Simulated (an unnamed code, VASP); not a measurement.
## Two plane-wave programs on TaN

```
CELL_PARAMETERS angstrom
2.94993 0.00000 0.00000
-1.47496 2.55471 0.00000
0.00000 0.00000 2.89820
ATOMIC_POSITIONS crystal
Ta 0.66667 0.33333 0.00000
N 0.33333 0.66667 0.50000
```

Alike in both runs: functional PBE; k mesh 12 × 12 × 8; occupations gaussian, width 0.1 eV; no spin polarisation.

The unnamed code relaxed the structure, and its values are those at the end. VASP's run is a single point on that final structure, the one shown.

|  | VASP | unnamed code |
| --- | --- | --- |
| version | VASP 6.6.1 | unnamed code |
| potentials or method | VASP PAW PBE potentials, release 64 (Ta_pv, N), cutoff 520 eV | scalar-relativistic, plane waves, PAW |
| valence electrons in the cell | 16 | 18 |

|  | VASP | unnamed code | unnamed code less VASP |
| --- | --- | --- | --- |
| gap on the k mesh at the Fermi level (eV) | none | none | - |
| pressure (GPa) | 0.7 | 0.0 | -0.65 |

A gap of «none» marks a metal or a gap that the smearing closes. VASP's potentials hold 16 valence electrons a cell and the unnamed code's 18, so a difference there can come from the potentials and not from the codes.

Neither program's run includes spin-orbit coupling.

Cost of the runs:

|  | unnamed code | VASP |
| --- | --- | --- |
| wall time | 48 s | not given |
| run on | 1 thread | 1 core |
| processor | Intel Xeon at 2.5 GHz (Skylake/Cascade Lake) | Intel Xeon Platinum 8488C (Sapphire Rapids) |
| launch command | `dft run input.yaml --threads 1 --pin off --max-ram 2560MiB --backend cpu --events-out ev --progress --plain --runs-dir out` | `mpirun -np 1 vasp_std > vasp.out` |

Each run was timed once on a host shared with other jobs, which can slow it. The unnamed code's time covers its whole relaxation, of 8 steps. The unnamed code was a development build.
